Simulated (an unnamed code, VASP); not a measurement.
**Two plane-wave programs on Sr**

```
Sr
1.0
     4.31000    0.00000    0.00000
    -2.15500    3.73257    0.00000
     0.00000    0.00000    7.08525
Sr
2
Direct
  0.33333 0.66667 0.25000
  0.66667 0.33333 0.75000
```

Change from the starting cell: strain +0.0050 x Voigt [0, 0, 1, 0, 0, 0], atoms carried along.

Alike in both runs: task single point; functional r2SCAN; k mesh 12 × 12 × 8; occupations gaussian, width 0.15 eV; no spin polarisation.

|  | VASP | unnamed code |
| --- | --- | --- |
| version | VASP 6.6.1 | unnamed code |
| potentials or method | VASP PAW PBE potentials, release 64 (Sr_sv) | scalar-relativistic, plane waves, PAW |
| plane-wave cutoff (eV) | 520 | 500 |
| valence electrons in the cell | 20 | 20 |

```csv
,VASP,unnamed code,unnamed code less VASP
gap on the k mesh at the Fermi level (eV),none,none,-
pressure (GPa),0.0,0.0,-0.01
```

VASP's potentials were made for PBE, not for r2SCAN. A gap of «none» marks a metal or a gap that the smearing closes.

How long it took:

|  | VASP | unnamed code |
| --- | --- | --- |
| wall time | not given | 23 s |
| run on | 1 core | 1 thread |
| processor | AMD EPYC 9R45 (Zen 5) | Arm Neoverse V1 |
| launch command | `mpirun -np 1 vasp_std > vasp.out` | `dft run input.yaml --threads 1 --pin off --max-ram 2560MiB --backend cpu --events-out ev --progress --plain --runs-dir out` |

Each run was timed once on a shared host, so it is rough. A time includes anything else that the run computed. The unnamed code was a development build.
